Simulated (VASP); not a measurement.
Wanted: the native input for a VASP 6.6.1 run.

```
Task                   : single point
Functional             : LDA
Potentials or basis    : VASP PAW LDA potentials, release 64 (Te, Pt)
Cutoff                 : 520 eV
k mesh                 : 12 × 12 × 8
Occupations            : gaussian, width 0.15 eV
Spin                   : collinear spin
Starting moments       : [0.0, 0.0, 0.062, 0.062] μB
Fixed moment           : 0.125 μB
Dipole correction      : no
Further INCAR settings : ALGO = Normal; EDIFF = 1e-06; NBANDS = 28
```

The structure of TePt lies in POSCAR:

```
TePt
1.0
    4.1415702800      0.0000000000      0.0000000000
   -2.0707851400      3.5867050741      0.0000000000
    0.0000000000      0.0000000000      5.4297017838
Te Pt
2 2
Direct
    0.3333333333      0.6666666667      0.2500000000
    0.6666666667      0.3333333333      0.7500000000
    0.0000000000      0.0000000000      0.0000000000
    0.0000000000      0.0000000000      0.5000000000
```

The input as run:

INCAR

```
ALGO     = Normal         # electronic algorithm
EDIFF    = 1E-6           # SCF threshold, eV
ENCUT    = 520            # plane-wave cutoff, eV
ISIF     = 2              # what is computed and relaxed
ISMEAR   = 0              # smearing method
ISPIN    = 2              # spin polarisation
LASPH    = True           # aspherical terms in the spheres
LCHARG   = False          # write CHGCAR
LMAXMIX  = 4              # l up to which the mixer works
LORBIT   = 11             # projections on sites
LREAL    = False          # projectors in reciprocal space
LWAVE    = False          # write WAVECAR
MAGMOM   = 0 0 0.062 0.062 # initial moments
NBANDS   = 28             # bands
NELM     = 150            # most SCF steps
NUPDOWN  = 0.125          # fixed moment
PREC     = Accurate       # precision mode
SIGMA    = 0.15           # smearing width, eV
```

KPOINTS

```
k-points
0
Gamma
  12 12 8
```

Potentials or basis: VASP PAW LDA potentials, release 64 (Te, Pt).

The run is started by

```bash
$ cat potpaw_LDA.64/Te/POTCAR potpaw_LDA.64/Pt/POTCAR > POTCAR
$ mpirun -np 1 vasp_std > vasp.out
```

It gave:

The pressure is 7.0 GPa, the net moment is 0.13 μB per cell and the site moments are Te +0.02; Pt +0.03 μB. The valence electrons inside the program's atomic spheres are Te 3.36; Pt 9.49.

Caveat: the cell stands under pressure; the total moment is fixed, so each spin has its own Fermi level and the state may be an excited one.

It took 5.9 min on 1 thread of Intel Xeon 8259CL (shared host), peak memory 0.41 GiB.
